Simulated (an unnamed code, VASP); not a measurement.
One calculation of Hf2N, two programs

```
Hf N
1.0
     5.31312    0.00000    0.00000
     0.00000    5.31312    0.00000
     0.00000    0.00000    3.24210
Hf N
4 2
Direct
  0.29554 0.29554 0.00000
  0.70446 0.70446 0.00000
  0.79554 0.20446 0.50000
  0.20446 0.79554 0.50000
  0.00000 0.00000 0.00000
  0.50000 0.50000 0.50000
```

Alike in both runs: task relaxation of cell and atoms; functional PBEsol; k mesh 8 × 8 × 12; occupations gaussian, width 0.1 eV; no spin polarisation.

|  | VASP | unnamed code |
| --- | --- | --- |
| version | VASP 6.6.1 | unnamed code |
| potentials or method | VASP PAW PBE potentials, release 64 (Hf_pv, N) | scalar-relativistic, plane waves, PAW |
| plane-wave cutoff (eV) | 600 | 420 |
| valence electrons in the cell | 50 | 114 |

|  | VASP | unnamed code | unnamed code less VASP |
| --- | --- | --- | --- |
| gap on the k mesh at the Fermi level, each at its own relaxed structure (eV) | none | none | - |
| relaxed volume (Å³/atom) | 15.01 | 15.08 | +0.075 |
| relaxed length of the cell vector where the two differ most in proportion (Å) | 3.221 | 3.227 | +0.0063 |

VASP's potentials were made for PBE, not for PBEsol. A gap of «none» marks a metal or a gap that the smearing closes. VASP's potentials hold 50 valence electrons a cell and the unnamed code's 114, so a difference there can come from the potentials and not from the codes.

Neither program's run includes spin-orbit coupling.

Run times:

- unnamed code: 75 s of wall time on 4 threads of an Arm Neoverse V1, started by `dft run input.yaml --threads 4 --pin off --max-ram 12288MiB --backend cpu --events-out ev --progress --plain --runs-dir out`.

Each time is that of a single run on a shared host, so it is rough. The unnamed code's time covers its whole relaxation, of 5 steps. The unnamed code was a development build.
